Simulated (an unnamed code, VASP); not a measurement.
**One calculation of HfCl6, two programs**

```
Hf Cl
1.0
     6.31049    0.00000    0.00000
     0.10028    8.33427    0.00000
     2.62159    0.73086   10.78886
Hf Cl
2 12
Direct
  0.74718 0.11941 0.00099
  0.24934 0.82643 0.00800
  0.89122 0.93819 0.50849
  0.68835 0.75302 0.50604
  0.20066 0.20254 0.53775
  0.22799 0.37937 0.40293
  0.67004 0.30499 0.85225
  0.82695 0.29381 0.13800
  0.12512 0.07254 0.87550
  0.37152 0.06323 0.12807
  0.33139 0.64087 0.15648
  0.17153 0.65083 0.87132
  0.87334 0.87238 0.13316
  0.62538 0.88240 0.88102
```

Change from the starting cell: the structure that the rattled cell fell into.

Alike in both runs: functional PBE; k mesh 4 × 4 × 2; occupations gaussian, width 0.02 eV; no spin polarisation.

The unnamed code relaxed the structure, and its values are those at the end. VASP's run is a single point on that final structure, the one shown.

|  | VASP | unnamed code |
| --- | --- | --- |
| version | VASP 6.6.1 | unnamed code |
| potentials or method | VASP PAW PBE potentials, release 64 (Hf_pv, Cl) | scalar-relativistic, plane waves, PAW |
| plane-wave cutoff (eV) | 520 | 420 |
| valence electrons in the cell | 104 | 136 |

The unnamed code gave:

* gap on the k mesh at the Fermi level (eV): 2.54
* least direct gap on the mesh (eV): 2.54
* pressure (GPa): 0.0
* rms of the force components (eV/Å): 0.004

**Question.** What did VASP give for the same quantities?

**Answer.** gap on the k mesh at the Fermi level (eV): 2.59; least direct gap on the mesh (eV): 2.59; pressure (GPa): -0.3; rms of the force components (eV/Å): 0.072.

With one functional, cell and mesh, what is left measures potentials, basis and numerics. VASP's potentials hold 104 valence electrons a cell and the unnamed code's 136, so a difference there can come from the potentials and not from the codes. The unnamed code's warnings: xc potential rough in thin density.

Spin-orbit coupling is off throughout.

Cost of the runs:

- unnamed code: 18 s of wall time on 4 threads of an AMD EPYC 9R45 (Zen 5), started by `dft run input.yaml --threads 4 --pin off --max-ram 10240MiB --backend cpu --events-out ev --progress --plain --runs-dir out`.

Each run was timed once on a shared host, so it is rough. The unnamed code's time covers its whole relaxation, of 2 steps. The unnamed code was a development build.
